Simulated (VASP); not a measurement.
# P (Fm-3m) in VASP: a series of runs

The runs below take P through single point, with PBE.

Everything below comes from runs of VASP 6.6.1. Logs are shortened: lines on timing, memory, paths and dates and some standing lists are left out, and cuts for length are marked.

### Step 1. The cell of the first run

Symmetry: Fm-3m, No. 225, cubic system. Conventional cell: a = 5.834 Å, b = 5.834 Å, c = 5.834 Å, α = 90.00°, β = 90.00°, γ = 90.00°. P (site symmetry -43m) has 10 P at 2.53 to 2.92 Å within 3.3 Å. P (site symmetry m-3m) has 8 P at 2.53 Å within 3.3 Å.

The cell was generated, and may not be a known phase.

### Step 2. Single point, PBE

INCAR

```
SYSTEM = P
PREC = Accurate
ENCUT = 500
EDIFF = 1E-6
ISMEAR = 0
SIGMA = 0.1
LREAL = .FALSE.
LASPH = .TRUE.
NELM = 120
ALGO = Normal
ISIF = 2
LWAVE = .FALSE.
LCHARG = .FALSE.
GGA = PE
NBANDS = 14
GGA_COMPAT = .FALSE.
```

KPOINTS

```
Automatic mesh
0
G
  6 6 6
  0 0 0
```

POSCAR

```
P
1.0
    0.0000000000      2.9171075012      2.9171075012
    2.9171075012      0.0000000000      2.9171075012
    2.9171075012      2.9171075012      0.0000000000
P
3
Direct
    0.2500000000      0.2500000000      0.2500000000
    0.7500000000      0.7500000000      0.7500000000
    0.5000000000      0.5000000000      0.5000000000
```

Potentials or basis: VASP PAW PBE potentials, release 64 (P).

On the command line:

```console
cat potpaw_PBE.64/P/POTCAR > POTCAR
mpirun -np 1 vasp_std > vasp.out
```

OUTCAR:

```text
SYSTEM = P
   PREC = Accurate
   ENCUT = 500
   EDIFF = 1E-6
   ISMEAR = 0
   LREAL = .FALSE.
   LASPH = .TRUE.
   NELM = 120
   ISIF = 2
   GGA = PE

 ion  position               nearest neighbor table
   1  0.250  0.250  0.250-   3 2.53   3 2.53   3 2.53   3 2.53   2 2.92   2 2.92   2 2.92   2 2.92
                             2 2.92   2 2.92
   2  0.750  0.750  0.750-   3 2.53   3 2.53   3 2.53   3 2.53   1 2.92   1 2.92   1 2.92   1 2.92
                             1 2.92   1 2.92
   3  0.500  0.500  0.500-   1 2.53   1 2.53   1 2.53   1 2.53   2 2.53   2 2.53   2 2.53   2 2.53

  LATTYP: Found a face centered cubic cell.
 ALAT       =     5.8342150024

  Lattice vectors:

 A1 = (   0.0000000000,   2.9171075012,   2.9171075012)
 A2 = (   2.9171075012,   0.0000000000,   2.9171075012)
 A3 = (   2.9171075012,   2.9171075012,   0.0000000000)

Analysis of symmetry for initial positions (statically):
=====================================================================
 Subroutine PRICEL returns:
 Original cell was already a primitive cell.

 Routine SETGRP: Setting up the symmetry group for a
 face centered cubic supercell.

 Subroutine GETGRP returns: Found 48 space group operations
 (whereof 48 operations were pure point group operations)
 out of a pool of 48 trial point group operations.

The static configuration has the point symmetry O_h .

Analysis of symmetry for dynamics (positions and initial velocities):
=====================================================================
 Subroutine PRICEL returns:
 Original cell was already a primitive cell.

 Routine SETGRP: Setting up the symmetry group for a
 face centered cubic supercell.

 Subroutine GETGRP returns: Found 48 space group operations
 (whereof 48 operations were pure point group operations)
 out of a pool of 48 trial point group operations.

The dynamic configuration has the point symmetry O_h .

 Subroutine INISYM returns: Found 48 space group operations
 (whereof 48 operations are pure point group operations),
 and found     1 'primitive' translations

----------------------------------------------------------------------------------------

                                     Primitive cell

  volume of cell :      49.6463

  direct lattice vectors                    reciprocal lattice vectors
     0.000000000  2.917107501  2.917107501    -0.171402665  0.171402665  0.171402665
     2.917107501  0.000000000  2.917107501     0.171402665 -0.171402665  0.171402665
     2.917107501  2.917107501  0.000000000     0.171402665  0.171402665 -0.171402665

  length of vectors
     4.125412991  4.125412991  4.125412991     0.296878124  0.296878124  0.296878124

  position of ions in fractional coordinates (direct lattice)
     0.250000000  0.250000000  0.250000000
     0.750000000  0.750000000  0.750000000
     0.500000000  0.500000000  0.500000000

  ion indices of the primitive-cell ions
   primitive index   ion index
                 1           1
                 2           2
                 3           3

----------------------------------------------------------------------------------------

 KPOINTS: Automatic mesh

Automatic generation of k-mesh.
 Grid dimensions read from file:
 generate k-points for:    6    6    6

 Generating k-lattice:

  Cartesian coordinates                     Fractional coordinates (reciprocal lattice)
    -0.028567111  0.028567111  0.028567111     0.166666667  0.000000000  0.000000000
     0.028567111 -0.028567111  0.028567111     0.000000000  0.166666667  0.000000000
     0.028567111  0.028567111 -0.028567111     0.000000000  0.000000000  0.166666667

  Length of vectors
     0.049479687  0.049479687  0.049479687

  Shift w.r.t. Gamma in fractional coordinates (k-lattice)
     0.000000000  0.000000000  0.000000000

 Subroutine IBZKPT returns following result:
 ===========================================

 Found     16 irreducible k-points:

 Following reciprocal coordinates:
            Coordinates               Weight
  0.000000  0.000000  0.000000      1.000000
  0.166667  0.000000  0.000000      8.000000
  0.333333  0.000000  0.000000      8.000000
  0.500000  0.000000  0.000000      4.000000
  0.166667  0.166667  0.000000      6.000000
  0.333333  0.166667  0.000000     24.000000
[... 8 lines left out ...]
 -0.333333  0.333333  0.166667     24.000000
 -0.333333  0.500000  0.166667     12.000000
   k-points           NKPTS =     16   k-points in BZ     NKDIM =     16   number of bands    NBANDS=     14
   number of dos      NEDOS =    301   number of ions     NIONS =      3
   total plane-waves  NPLWV =  27000
   dimension x,y,z NGX =    30 NGY =   30 NGZ =   30
   dimension x,y,z NGXF=    60 NGYF=   60 NGZF=   60
   ions per type =               3
   NGX,Y,Z   is equivalent  to a cutoff of  12.09, 12.09, 12.09 a.u.
   NGXF,Y,Z  is equivalent  to a cutoff of  24.18, 24.18, 24.18 a.u.
 SYSTEM =  P
   PREC   = accura    normal or accurate (medium, high low for compatibility)
   ISTART =      0    job   : 0-new  1-cont  2-samecut
   ICHARG =      2    charge: 1-file 2-atom 10-const
   ISPIN  =      1    spin polarized calculation?
   LNONCOLLINEAR =      F non collinear calculations
   LSORBIT =      F    spin-orbit coupling
   LASPH  =      T    aspherical Exc in radial PAW
   ENCUT  =  500.0 eV  36.75 Ry    6.06 a.u.   7.52  7.52  7.52*2*pi/ulx,y,z
   NELM   =    120;   NELMIN=  2; NELMDL= -5     # of ELM steps
   EDIFF  = 0.1E-05   stopping-criterion for ELM
   LREAL  =      F    real-space projection
   EDIFFG = 0.1E-04   stopping-criterion for IOM
   NSW    =      0    number of steps for IOM
   IBRION =     -1    ionic relax: 0-MD 1-quasi-New 2-CG
   NFREE  =      0    steps in history (QN), initial steepest desc. (CG)
   ISIF   =      2    stress and relaxation
   ISYM   =      2    0-nonsym 1-usesym 2-fastsym
   POTIM  = 0.5000    time-step for ionic-motion
   TEBEG  =    0.0;   TEEND  =   0.0 temperature during run
   PSTRESS=    0.0 pullay stress
   NELECT =      15.0000    total number of electrons
   NUPDOWN=      -1.0000    fix difference up-down
   EMIN   =  10.00;   EMAX   =-10.00  energy-range for DOS
   EFERMI =   0.00;   METHOD = LEGACY
   ISMEAR =     0;   SIGMA  =   0.10  broadening in eV -4-tet -1-fermi 0-gaus
   EFERMI_NEDOS =   21; number of points for ismear=-14 and -15
   IALGO  =     38    algorithm
   IMIX   =      4    mixing-type and parameters
     AMIX     =   0.40;   BMIX     =  1.00
     AMIX_MAG =   1.60;   BMIX_MAG =  1.00
  volume/ion in A,a.u.               =      16.55       111.68
  Fermi-wavevector in a.u.,A,eV,Ry     =   1.098524  2.075909 16.418893  1.206755
  Thomas-Fermi vector in A             =   2.234903
   LORBIT       =      0    0 simple, 1 ext, 2 COOP (PROOUT), +10 PAW based schemes
   GGA     = PE    functional components
   LHFCALC =     F    Hartree Fock is set to
   AEXX    =    0.0000 exact exchange contribution
   IVDW    =     0    specifies the selected vdW correction
   LEPSILON=     F    determine dielectric tensor
   LRPA    =     F    only Hartree local field effects (RPA)
 non-spin polarized calculation
 Gauss-broadening in eV      SIGMA  =   0.10
  energy-cutoff  :      500.00
  volume of cell :       49.65
 maximum number of plane-waves:      1283
   NGX = 15   NGY = 15   NGZ = 15

 number of electron      15.0000000 magnetization

 Free energy of the ion-electron system (eV)
  ---------------------------------------------------
  ext. energy  EPLUGINS =         0.00000000
  ---------------------------------------------------
  free energy    TOTEN  =       -13.83085421 eV

  energy without entropy =      -13.81156702  energy(sigma->0) =      -13.82121062

 E-fermi :   8.0805     XC(G=0): -10.6630

 val. band max:        8.0292403778   @ k =  -0.1667   0.1667   0.0000
 cond. band min:       8.1182501077   @ k =   0.5000   0.3333   0.1667
 fundamental gap:      0.0890097298
 Fermi energy:         8.0805089212

 k-point     1 :       0.0000    0.0000    0.0000
  band No.  band energies     occupation
      1      -7.7459      2.00000
      2       1.2316      2.00000
      3       3.5329      2.00000
      4       4.5410      2.00000
      5       4.5410      2.00000
      6       4.5410      2.00000
      7       4.6648      2.00000
      8       4.6648      2.00000
      9       4.6648      2.00000
     10      10.3669      0.00000
     11      10.3669      0.00000
     12      10.3669      0.00000
     13      12.1847      0.00000
     14      12.1847      0.00000

 k-point     2 :       0.1667    0.0000    0.0000
  band No.  band energies     occupation
      1      -7.4309      2.00000
      2       0.0267      2.00000
      3       1.8756      2.00000
      4       3.7170      2.00000
      5       3.7170      2.00000
      6       4.8584      2.00000
      7       5.4974      2.00000
      8       5.4974      2.00000
      9       7.7114      2.00000
     10       9.7534      0.00000
     11       9.7534      0.00000
     12      10.2712      0.00000
     13      13.9411      0.00000
     14      13.9411      0.00000

 k-point     3 :       0.3333    0.0000    0.0000
  band No.  band energies     occupation
      1      -6.5240      2.00000
      2      -2.3655      2.00000
      3       1.0517      2.00000
      4       3.1841      2.00000
      5       3.1841      2.00000
      6       5.6504      2.00000
      7       5.6504      2.00000
      8       5.8684      2.00000
      9       9.5743      0.00000
     10      10.4496      0.00000
     11      10.4496      0.00000
     12      12.1531      0.00000
     13      15.6880      0.00000
     14      16.0997      0.00000

 k-point     4 :       0.5000    0.0000    0.0000
  band No.  band energies     occupation
      1      -5.5703      2.00000
      2      -3.8864      2.00000
      3       0.8126      2.00000
      4       3.0162      2.00000
      5       3.0162      2.00000
      6       5.5117      2.00000
      7       5.5117      2.00000
      8       6.1810      2.00000
      9      10.5941      0.00000
     10      11.7399      0.00000
     11      11.7399      0.00000
     12      12.5348      0.00000
     13      14.6474      0.00000
     14      14.6474      0.00000

 k-point     5 :       0.1667    0.1667    0.0000
  band No.  band energies     occupation
      1      -7.3248      2.00000
      2       0.2086      2.00000
      3       1.2837      2.00000
      4       2.8133      2.00000
      5       2.8133      2.00000
      6       6.3168      2.00000
      7       6.3232      2.00000
      8       6.7014      2.00000
      9       6.7014      2.00000
     10       8.3987      0.00001
     11      11.1228      0.00000
[... 140 lines left out ...]
 k-point    14 :       0.5000    0.3333    0.1667
  band No.  band energies     occupation
      1      -5.7138      2.00000
      2      -2.1273      2.00000
      3      -1.7489      2.00000
      4       1.6113      2.00000
      5       3.6282      2.00000
      6       5.4362      2.00000
      7       7.1176      2.00000
      8       8.1183      0.59352
      9       9.8957      0.00000
     10      10.7455      0.00000
     11      11.2912      0.00000
     12      13.3488      0.00000
     13      14.3556      0.00000
     14      16.0159      0.00000

 k-point    15 :      -0.3333    0.3333    0.1667
  band No.  band energies     occupation
      1      -4.7201      2.00000
      2      -3.4325      2.00000
      3      -2.0814      2.00000
      4       1.2382      2.00000
      5       4.5106      2.00000
      6       4.7857      2.00000
      7       7.9149      1.98083
      8       8.7313      0.00000
      9       9.4060      0.00000
     10      10.3045      0.00000
     11      12.4327      0.00000
     12      12.6860      0.00000
     13      15.7752      0.00000
     14      16.8732      0.00000

 k-point    16 :      -0.3333    0.5000    0.1667
  band No.  band energies     occupation
      1      -3.9666      2.00000
      2      -3.7495      2.00000
      3      -2.5429      2.00000
      4       0.8185      2.00000
      5       3.2675      2.00000
      6       6.3889      2.00000
      7       6.7635      2.00000
      8       9.9583      0.00000
      9      10.2454      0.00000
     10      11.4606      0.00000
     11      12.1786      0.00000
     12      12.3722      0.00000
     13      16.4089      0.00000
     14      17.2541      0.00000

------------------------ aborting loop because EDIFF is reached ----------------------------------------

  FORCE on cell =-STRESS in cart. coord.  units (eV):
  Direction    XX          YY          ZZ          XY          YZ          ZX
  --------------------------------------------------------------------------------------
  -------------------------------------------------------------------------------------
  Total        0.0502505      0.0502505      0.0502505     -0.0000000     -0.0000000     -0.0000000
  in kB        1.6216757      1.6216757      1.6216757     -0.0000000     -0.0000000     -0.0000000
  external PRESSURE =       1.6216757 kB  Pullay stress =       0.0000000 kB

 VOLUME and BASIS-vectors are now :
 -----------------------------------------------------------------------------
  energy-cutoff  :      500.00
  volume of cell :       49.65
      direct lattice vectors                 reciprocal lattice vectors
     0.000000000  2.917107501  2.917107501    -0.171402665  0.171402665  0.171402665
     2.917107501  0.000000000  2.917107501     0.171402665 -0.171402665  0.171402665
     2.917107501  2.917107501  0.000000000     0.171402665  0.171402665 -0.171402665

 POSITION                                       TOTAL-FORCE (eV/Angst)
 -----------------------------------------------------------------------------------
      1.45855      1.45855      1.45855        -0.000000      0.000000     -0.000000
      4.37566      4.37566      4.37566         0.000000     -0.000000      0.000000
      2.91711      2.91711      2.91711         0.000000      0.000000      0.000000
 -----------------------------------------------------------------------------------
    total drift:                                0.000000     -0.000000     -0.000000

  FREE ENERGIE OF THE ION-ELECTRON SYSTEM (eV)
  ---------------------------------------------------
  free  energy   TOTEN  =       -13.8308542114 eV

  energy  without entropy=      -13.8115670207  energy(sigma->0) =      -13.82121062
```

It took 7.6 s on 1 thread of Intel Xeon 8481C, shared host; peak memory 0.15 GiB.

What came out:

- Free energy: -13.8309 eV
- Pressure: 0.2 GPa
- Band gap on the k mesh: zero (an odd number of electrons rules out a gap without spin polarisation)

Caveat: an odd number of electrons without spin polarisation forces a metal; a magnetic or distorted state may lie lower.

(Part 1 of 2 ends here.)

The gap in the log of VASP goes by the Fermi energy; the results here count the filled bands.